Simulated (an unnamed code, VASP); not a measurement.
## AlN in VASP and in the unnamed code

```
CELL_PARAMETERS angstrom
1.95406 -1.95419 -0.00024
1.95406 1.95419 -0.00024
-0.50156 0.00000 9.57721
ATOMIC_POSITIONS crystal
Al 0.73645 0.73645 0.89458
Al 0.26355 0.26355 0.10542
N 0.23527 0.23527 0.88548
N 0.76473 0.76473 0.11452
```

Change from the starting cell: the structure that the rattled cell fell into.

Alike in both runs: functional PBE; k mesh 8 × 8 × 4; occupations gaussian, width 0.02 eV; no spin polarisation.

The unnamed code relaxed the structure, and its values are those at the end. VASP's run is a single point on that final structure, the one shown.

|  | VASP | unnamed code |
| --- | --- | --- |
| version | VASP 6.6.1 | unnamed code |
| potentials or method | VASP PAW PBE potentials, release 64 (Al, N) | scalar-relativistic, plane waves, PAW |
| plane-wave cutoff (eV) | 520 | 420 |
| valence electrons in the cell | 16 | 16 |

The unnamed code gave:

| Item | Value |
| --- | --- |
| gap on the k mesh at the Fermi level (eV) | 2.91 |
| least direct gap on the mesh (eV) | 2.98 |

Task: What did VASP give for the same quantities?

Result: gap on the k mesh at the Fermi level (eV): 2.91; least direct gap on the mesh (eV): 2.99.

Cost of the runs:

|  | VASP | unnamed code |
| --- | --- | --- |
| wall time | not given | 15 s |
| run on | 1 core | 1 thread |
| processor | Intel Xeon Platinum 8259CL (Skylake/Cascade Lake) | Arm Neoverse V2 |
| launch command | `mpirun -np 1 vasp_std > vasp.out` | `dft run input.yaml --threads 1 --pin off --max-ram 2048MiB --backend cpu --events-out ev --progress --plain --runs-dir out` |

Each time is that of a single run on a host shared with other jobs, which can slow it. The unnamed code's time covers its whole relaxation, of 4 steps. The unnamed code was a development build. These times show the scale of the cost.
